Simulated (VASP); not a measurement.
# AgI (I-4m2) in VASP: further runs

AgI is run at these levels: HSE06, HF; tasks: single point.

All numbers are computed with VASP 6.6.1; they aren't measurements. Logs are shortened: lines on timing, memory, paths and dates and some standing lists are left out, and cuts for length are marked.

## (1) The cell of the first run

The typed cell holds 2 atoms: a = 4.651 Å, b = 4.651 Å, c = 4.651 Å, α = 120.04°, β = 120.04°, γ = 89.94°.

## (2) Single point, HSE06, non-collinear spin, zero start, spin-orbit coupling

File POSCAR:

```
AgI
1.0
   -2.3243249430      2.3243249430      3.2907521190
    2.3243249430     -2.3243249430      3.2907521190
    2.3243249430      2.3243249430     -3.2907521190
Ag I
1 1
Direct
    0.2500000000      0.7500000000      0.5000000000
    0.0000000000      0.0000000000      0.0000000000
```

File INCAR.step1:

```
PREC     = Accurate       # precision mode
ENCUT    = 400            # plane-wave cutoff, eV
EDIFF    = 1E-5           # SCF threshold, eV
ISMEAR   = 0              # smearing method
SIGMA    = 0.01           # smearing width, eV
LREAL    = F              # projectors in reciprocal space
LASPH    = T              # aspherical terms in the spheres
NELM     = 200            # most SCF steps
ALGO     = Normal         # electronic algorithm
ISIF     = 2              # what is computed and relaxed
LWAVE    = T              # write WAVECAR
LCHARG   = F              # write CHGCAR
LNONCOLLINEAR= T              # non-collinear magnetism
MAGMOM   = 0 0 0 0 0 0    # initial moments
LORBIT   = 11             # projections on sites
LSORBIT  = T              # spin-orbit coupling
GGA_COMPAT= F            
LORBMOM  = T            
LMAXMIX  = 4              # l up to which the mixer works
NBANDS   = 30             # bands
GGA      = PE             # functional
KPAR     = 4
```

File INCAR.step2:

```
PREC     = Accurate       # precision mode
ENCUT    = 400            # plane-wave cutoff, eV
EDIFF    = 1E-6           # SCF threshold, eV
ISMEAR   = 0              # smearing method
SIGMA    = 0.01           # smearing width, eV
LREAL    = F              # projectors in reciprocal space
LASPH    = T              # aspherical terms in the spheres
NELM     = 200            # most SCF steps
ALGO     = Normal         # electronic algorithm
ISIF     = 2              # what is computed and relaxed
LWAVE    = F              # write WAVECAR
LCHARG   = F              # write CHGCAR
LNONCOLLINEAR= T              # non-collinear magnetism
MAGMOM   = 0 0 0 0 0 0    # initial moments
LORBIT   = 11             # projections on sites
LSORBIT  = T              # spin-orbit coupling
GGA_COMPAT= F            
LORBMOM  = T            
LMAXMIX  = 4              # l up to which the mixer works
GGA      = PE             # functional
LHFCALC  = T              # exact exchange
HFSCREEN = 0.2079         # screening, 1/A
PRECFOCK = Normal       
NBANDS   = 30             # bands
ISTART   = 1            
KPAR     = 4
```

File KPOINTS:

```
regular mesh
0
Gamma
  4 4 4
```

Potentials or basis: VASP PAW PBE potentials, release 64 (Ag, I).

Launch:

```bash
> cat potpaw_PBE.64/Ag/POTCAR potpaw_PBE.64/I/POTCAR > POTCAR
> cp INCAR.step1 INCAR
> mpirun -np 4 vasp_ncl > vasp.out
> cp INCAR.step2 INCAR
> mpirun -np 4 vasp_ncl > vasp.out
```

OUTCAR:

```text
PREC = Accurate
   ENCUT = 400
   EDIFF = 1E-6
   ISMEAR = 0
   LREAL = F
   LASPH = T
   NELM = 200
   ISIF = 2
   LNONCOLLINEAR = T
   LORBIT = 11
   LSORBIT = T
   GGA = PE
   LHFCALC = T
   HFSCREEN = 0.2079
   PRECFOCK = Normal
   ISTART = 1

 ion  position               nearest neighbor table
   1  0.250  0.750  0.500-   2 2.85   2 2.85   2 2.85   2 2.85
   2  0.000  0.000  0.000-   1 2.85   1 2.85   1 2.85   1 2.85

  LATTYP: Found a body centered tetragonal cell.
 ALAT       =     4.6486498860
 C/A-ratio  =     1.4157883255

  Lattice vectors:

 A1 = (  -2.3243249430,   2.3243249430,   3.2907521190)
 A2 = (   2.3243249430,  -2.3243249430,   3.2907521190)
 A3 = (   2.3243249430,   2.3243249430,  -3.2907521190)

Analysis of symmetry for initial positions (statically):
=====================================================================
 Subroutine PRICEL returns:
 Original cell was already a primitive cell.

 Routine SETGRP: Setting up the symmetry group for a
 body centered tetragonal supercell.

 Subroutine GETGRP returns: Found  8 space group operations
 (whereof  8 operations were pure point group operations)
 out of a pool of 16 trial point group operations.

The static configuration has the point symmetry D_2d.

Analysis of symmetry for dynamics (positions and initial velocities):
=====================================================================
 Subroutine PRICEL returns:
 Original cell was already a primitive cell.

 Routine SETGRP: Setting up the symmetry group for a
 body centered tetragonal supercell.

 Subroutine GETGRP returns: Found  8 space group operations
 (whereof  8 operations were pure point group operations)
 out of a pool of 16 trial point group operations.

The dynamic configuration has the point symmetry D_2d.

Analysis of structural, dynamic, and magnetic symmetry:
=====================================================================
 Subroutine PRICEL returns:
 Original cell was already a primitive cell.

 Routine SETGRP: Setting up the symmetry group for a
 body centered tetragonal supercell.

 Subroutine GETGRP returns: Found  8 space group operations
 (whereof  8 operations were pure point group operations)
 out of a pool of 16 trial point group operations.

The overall configuration has the point symmetry D_2d.

 Subroutine INISYM returns: Found  8 space group operations
 (whereof  8 operations are pure point group operations),
 and found     1 'primitive' translations

----------------------------------------------------------------------------------------

                                     Primitive cell

  volume of cell :      71.1130

  direct lattice vectors                    reciprocal lattice vectors
    -2.324324943  2.324324943  3.290752119     0.000000000  0.215116222  0.151940949
     2.324324943 -2.324324943  3.290752119     0.215116222  0.000000000  0.151940949
     2.324324943  2.324324943 -3.290752119     0.215116222  0.215116222  0.000000000

  length of vectors
     4.651238802  4.651238802  4.651238802     0.263364844  0.263364844  0.304220278

  position of ions in fractional coordinates (direct lattice)
     0.250000000  0.750000000  0.500000000
     0.000000000  0.000000000  0.000000000

  ion indices of the primitive-cell ions
   primitive index   ion index
                 1           1
                 2           2

----------------------------------------------------------------------------------------

 KPOINTS: regular mesh

Automatic generation of k-mesh.
 Grid dimensions read from file:
 generate k-points for:    4    4    4

 Generating k-lattice:

[... 98 lines left out ...]

 number of electron      17.9999993 magnetization       0.0000000      0.0000000      0.0000000

 number of electron      17.9999993 magnetization       0.0000000     -0.0000000      0.0000000

 number of electron      17.9999993 magnetization      -0.0000000      0.0000000     -0.0000000

 Free energy of the ion-electron system (eV)
  ---------------------------------------------------
  ext. energy  EPLUGINS =         0.00000000
  ---------------------------------------------------
  free energy    TOTEN  =        -5.86725012 eV

  energy without entropy =       -5.86725012  energy(sigma->0) =       -5.86725012

 E-fermi :   2.3109     XC(G=0):  -6.8806

 val. band max:        2.2318796621   @ k =   0.0000   0.0000   0.0000
 cond. band min:       4.4512542571   @ k =   0.0000   0.0000   0.0000
 fundamental gap:      2.2193745950
 Fermi energy:         2.3108950102

 k-point     1 :       0.0000    0.0000    0.0000
  band No.  band energies     occupation
      1     -11.4973      1.00000
      2     -11.4973      1.00000
      3      -2.6824      1.00000
      4      -2.6824      1.00000
      5      -2.6822      1.00000
      6      -2.6822      1.00000
[... 517 lines left out ...]
     29      14.0335      0.00000
     30      14.0335      0.00000

------------------------ aborting loop because EDIFF is reached ----------------------------------------

  FORCE on cell =-STRESS in cart. coord.  units (eV):
  Direction    XX          YY          ZZ          XY          YZ          ZX
  --------------------------------------------------------------------------------------
  -------------------------------------------------------------------------------------
  Total        0.1849779      0.1849779      0.1814656      0.0000000     -0.0000000      0.0000000
  in kB        4.1675584      4.1675584      4.0884245      0.0000000     -0.0000000      0.0000000
  external PRESSURE =       4.1411804 kB  Pullay stress =       0.0000000 kB

 VOLUME and BASIS-vectors are now :
 -----------------------------------------------------------------------------
  energy-cutoff  :      400.00
  volume of cell :       71.11
      direct lattice vectors                 reciprocal lattice vectors
    -2.324324943  2.324324943  3.290752119     0.000000000  0.215116222  0.151940949
     2.324324943 -2.324324943  3.290752119     0.215116222  0.000000000  0.151940949
     2.324324943  2.324324943 -3.290752119     0.215116222  0.215116222  0.000000000

 POSITION                                       TOTAL-FORCE (eV/Angst)
 -----------------------------------------------------------------------------------
      2.32432      0.00000      1.64538         0.000000     -0.000000      0.000000
      0.00000      0.00000      0.00000        -0.000000      0.000000     -0.000000
 -----------------------------------------------------------------------------------
    total drift:                               -0.000000     -0.000000     -0.000001

  FREE ENERGIE OF THE ION-ELECTRON SYSTEM (eV)
  ---------------------------------------------------
  free  energy   TOTEN  =        -5.8672501219 eV

  energy  without entropy=       -5.8672501219  energy(sigma->0) =       -5.86725012

 orbital moment (x)

 # of ion     p       d       tot
 ----------------------------------------
  1         0.000   0.000   0.000
  2         0.000   0.000   0.000
 ----------------------------------------
            0.000   0.000   0.000

 orbital moment (y)

 # of ion     p       d       tot
 ----------------------------------------
  1        -0.000  -0.000  -0.000
  2        -0.000  -0.000  -0.000
 ----------------------------------------
           -0.000  -0.000  -0.000

 orbital moment (z)

 # of ion     p       d       tot
 ----------------------------------------
  1        -0.000   0.000   0.000
  2         0.000   0.000   0.000
 ----------------------------------------
            0.000   0.000   0.000

 Spin-Orbit-Coupling matrix elements

 Ion:    1  E_soc:     -0.0427239
 l=   1
     0.0000000    -0.0015894    -0.0015893
    -0.0015894     0.0000000    -0.0015894
    -0.0015893    -0.0015894     0.0000000
 l=   2
     0.0000000    -0.0010913     0.0000000    -0.0010913    -0.0043654
    -0.0010913     0.0000000    -0.0032740    -0.0011660    -0.0011658
     0.0000000    -0.0032740     0.0000000    -0.0032740     0.0000000
    -0.0010913    -0.0011660    -0.0032740     0.0000000    -0.0011658
    -0.0043654    -0.0011658     0.0000000    -0.0011658     0.0000000
 l=   3
     0.0000000     0.0000000     0.0000000     0.0000000     0.0000000     0.0000000     0.0000000
     0.0000000     0.0000000     0.0000000     0.0000000     0.0000000     0.0000000     0.0000000
     0.0000000     0.0000000     0.0000000     0.0000000     0.0000000     0.0000000     0.0000000
     0.0000000     0.0000000     0.0000000     0.0000000     0.0000000     0.0000000     0.0000000
     0.0000000     0.0000000     0.0000000     0.0000000     0.0000000     0.0000000     0.0000000
     0.0000000     0.0000000     0.0000000     0.0000000     0.0000000     0.0000000     0.0000000
     0.0000000     0.0000000     0.0000000     0.0000000     0.0000000     0.0000000     0.0000000

 Ion:    2  E_soc:     -0.2482426
 l=   1
     0.0000000    -0.0412910    -0.0412936
    -0.0412910     0.0000000    -0.0412911
    -0.0412936    -0.0412911     0.0000000
 l=   2
     0.0000000    -0.0000127     0.0000000    -0.0000127    -0.0000508
    -0.0000127     0.0000000    -0.0000382    -0.0000310    -0.0000310
     0.0000000    -0.0000382     0.0000000    -0.0000382     0.0000000
    -0.0000127    -0.0000310    -0.0000382     0.0000000    -0.0000310
    -0.0000508    -0.0000310     0.0000000    -0.0000310     0.0000000
 l=   3
     0.0000000     0.0000000     0.0000000     0.0000000     0.0000000     0.0000000     0.0000000
     0.0000000     0.0000000     0.0000000     0.0000000     0.0000000     0.0000000     0.0000000
     0.0000000     0.0000000     0.0000000     0.0000000     0.0000000     0.0000000     0.0000000
     0.0000000     0.0000000     0.0000000     0.0000000     0.0000000     0.0000000     0.0000000
     0.0000000     0.0000000     0.0000000     0.0000000     0.0000000     0.0000000     0.0000000
     0.0000000     0.0000000     0.0000000     0.0000000     0.0000000     0.0000000     0.0000000
     0.0000000     0.0000000     0.0000000     0.0000000     0.0000000     0.0000000     0.0000000

 total charge

# of ion       s       p       d       tot
------------------------------------------
    1        0.275   0.200   9.370   9.844
    2        1.493   2.859   0.026   4.379
--------------------------------------------------
tot          1.769   3.059   9.396  14.223

 magnetization (x)

# of ion       s       p       d       tot
------------------------------------------
    1        0.000   0.000   0.000   0.000
    2        0.000   0.000   0.000   0.000
--------------------------------------------------
tot          0.000   0.000   0.000   0.000

 magnetization (y)

# of ion       s       p       d       tot
------------------------------------------
    1       -0.000   0.000   0.000  -0.000
    2        0.000   0.000   0.000   0.000
--------------------------------------------------
tot         -0.000   0.000   0.000  -0.000

 magnetization (z)

# of ion       s       p       d       tot
------------------------------------------
    1        0.000  -0.000  -0.000   0.000
    2        0.000  -0.000  -0.000  -0.000
--------------------------------------------------
tot          0.000  -0.000  -0.000   0.000
```

Wall time 7.3 min (4 MPI ranks of Intel Xeon 6975P-C (Granite Rapids), shared host); peak memory 0.4 GiB.

Results:

```
Free energy                                           : -5.8673 eV
Pressure                                              : 0.4 GPa
Net moment                                            : 0.00 μB per cell
Valence electrons inside the program's atomic spheres : Ag 9.84; I 4.38
```

Moments on the atoms (μB; x, y, z):
```
Ag  0.00 0.00 0.00
I   0.00 0.00 0.00
```

Caveat: the k points lie up to 0.41 Å⁻¹ apart; the PAW data sets were made with another functional, which shifts forces and pressure a little.

## (3) Single point, HF

POSCAR is that of step 2.

File INCAR.step1:

```
PREC     = Accurate       # precision mode
ENCUT    = 400            # plane-wave cutoff, eV
EDIFF    = 1E-5           # SCF threshold, eV
ISMEAR   = 0              # smearing method
SIGMA    = 0.01           # smearing width, eV
LREAL    = False          # projectors in reciprocal space
LASPH    = True           # aspherical terms in the spheres
NELM     = 120            # most SCF steps
ALGO     = Normal         # electronic algorithm
ISIF     = 2              # what is computed and relaxed
LWAVE    = True           # write WAVECAR
LCHARG   = False          # write CHGCAR
GGA      = PE             # functional
NBANDS   = 16             # bands
GGA_COMPAT= False        
KPAR     = 4
```

File INCAR.step2:

```
PREC     = Accurate       # precision mode
ENCUT    = 400            # plane-wave cutoff, eV
EDIFF    = 1E-6           # SCF threshold, eV
ISMEAR   = 0              # smearing method
SIGMA    = 0.01           # smearing width, eV
LREAL    = False          # projectors in reciprocal space
LASPH    = True           # aspherical terms in the spheres
NELM     = 120            # most SCF steps
ALGO     = Normal         # electronic algorithm
ISIF     = 2              # what is computed and relaxed
LWAVE    = False          # write WAVECAR
LCHARG   = False          # write CHGCAR
GGA      = PE             # functional
LHFCALC  = True           # exact exchange
AEXX     = 1.0            # exact-exchange fraction
ALDAC    = 0.0          
AGGAC    = 0.0          
PRECFOCK = Normal       
ISTART   = 1            
NBANDS   = 16             # bands
GGA_COMPAT= False        
KPAR     = 4
```

File KPOINTS:

```
Automatic mesh
0
Gamma
  6 6 6
```

Potentials or basis: VASP PAW PBE potentials, release 64 (Ag, I).

Launch:

```bash
> cat potpaw_PBE.64/Ag/POTCAR potpaw_PBE.64/I/POTCAR > POTCAR
> cp INCAR.step1 INCAR
> mpirun -np 4 vasp_std > vasp.out
> cp INCAR.step2 INCAR
> mpirun -np 4 vasp_std > vasp.out
```

Run time: 24 min. Hardware: 4 MPI ranks of Intel Xeon Platinum 8259CL at 2.50GHz (Skylake/Cascade Lake), shared host; peak memory 0.2 GiB.

It converged, with:

```
Free energy            : -9.8377 eV
Pressure               : 5.4 GPa
Band gap on the k mesh : 8.83 eV
```

Levels at points of the mesh, in eV from the valence-band top:
| k point | band 7 | band 8 | band 9 | band 10 | band 11 | band 12 |
| --- | --- | --- | --- | --- | --- | --- |
| (0.00, 0.00, 0.00) | 0.00 | 0.00 | 0.00 | 8.83 | 13.58 | 13.58 |
| (0.50, 0.00, 0.00) | -4.35 | -0.82 | -0.82 | 10.47 | 13.88 | 13.89 |
| (0.50, 0.50, 0.00) | -3.54 | -2.06 | -2.06 | 10.51 | 11.52 | 16.55 |
| (0.50, 0.50, 0.50) | -3.54 | -2.06 | -2.06 | 10.51 | 11.53 | 16.54 |

Caveat: the cell stands under pressure; the PAW data sets were made with another functional, which shifts forces and pressure a little; spin-orbit coupling is left out, which moves the levels of the heavy elements.
